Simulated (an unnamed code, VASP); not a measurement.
**One calculation of InP, two programs**

File POSCAR:

```
InP
1.0
    0.0000000000      2.7104853179      2.7104853179
    2.7104853179      0.0000000000      2.7104853179
    2.7104853179      2.7104853179      0.0000000000
In P
1 1
Direct
    0.0000000000      0.0000000000      0.0000000000
    0.5000000000      0.5000000000      0.5000000000
```

The input INCAR.step1:

```
PREC     = Accurate       # precision mode
ENCUT    = 520            # plane-wave cutoff, eV
ISMEAR   = 0              # smearing method
SIGMA    = 0.05           # smearing width, eV
LREAL    = False          # projectors in reciprocal space
LASPH    = True           # aspherical terms in the spheres
NELM     = 60             # most SCF steps
NBANDS   = 16             # bands
GGA      = PE             # functional
ALGO     = Normal         # electronic algorithm
EDIFF    = 1E-4           # SCF threshold, eV
LWAVE    = True           # write WAVECAR
LCHARG   = False          # write CHGCAR
```

File INCAR.step2:

```
PREC     = Accurate       # precision mode
ENCUT    = 520            # plane-wave cutoff, eV
EDIFF    = 1E-7           # SCF threshold, eV
ISMEAR   = 0              # smearing method
SIGMA    = 0.05           # smearing width, eV
LREAL    = False          # projectors in reciprocal space
LASPH    = True           # aspherical terms in the spheres
NELM     = 60             # most SCF steps
ALGO     = Normal         # electronic algorithm
ISIF     = 2              # what is computed and relaxed
LWAVE    = False          # write WAVECAR
LCHARG   = True           # write CHGCAR
METAGGA  = R2SCAN         # meta-GGA
LMIXTAU  = True         
LELF     = True           # ELF
LVHAR    = True         
NBANDS   = 16             # bands
ISTART   = 1
```

Contents of KPOINTS:

```
Automatic mesh
0
Gamma
  14 14 14
```

Input for the unnamed code:

```yaml
crystal:
  lattice:
    - [0.0, 2.7104853179, 2.7104853179]
    - [2.7104853179, 0.0, 2.7104853179]
    - [2.7104853179, 2.7104853179, 0.0]
  atoms:
    - { symbol: In, position: [0.0, 0.0, 0.0] }
    - { symbol: P, position: [0.5, 0.5, 0.5] }
basis:
  ecutwfc: 500
  ecutrho_ratio: 4
kpoints:
  mp_grid: { grid: [14, 14, 14] }
hamiltonian:
  xc: r2scan
scf:
  occupations: { method: gaussian, width: 0.05 }
output:
  forces: true
  stress: true
  eigenvalues: true
```

Alike in both runs: task single point; functional r2SCAN; k mesh 14 × 14 × 14; occupations gaussian, width 0.05 eV; no spin polarisation.

```csv
,VASP,unnamed code
version,VASP 6.6.1,unnamed code
potentials or method,"VASP PAW PBE potentials, release 64 (In_d, P)","scalar-relativistic, plane waves, PAW"
plane-wave cutoff (eV),520,500
valence electrons in the cell,18,18
```

|  | VASP | unnamed code | unnamed code less VASP |
| --- | --- | --- | --- |
| gap on the k mesh at the Fermi level (eV) | none | none | - |
| pressure (GPa) | 3.8 | 3.8 | -0.03 |

VASP's potentials were made for PBE, not for r2SCAN. A gap of «none» marks a metal or a gap that the smearing closes.

Cost of the runs:

|  | unnamed code | VASP |
| --- | --- | --- |
| wall time | 6.7 s | not given |
| run on | 1 thread | 1 core |
| processor | Intel Xeon at 2.7 GHz | Intel Xeon 6975P-C (Granite Rapids) |
| launch command | `dft run input.yaml --threads 1 --pin off --max-ram 2560MiB --backend cpu --events-out ev --progress --plain --runs-dir out` | `mpirun -np 1 vasp_std > vasp.out` |

Each run was timed once on a host shared with other jobs, which can slow it. A run may also have computed things that aren't shown. The unnamed code was a development build. These times show the scale of the cost.
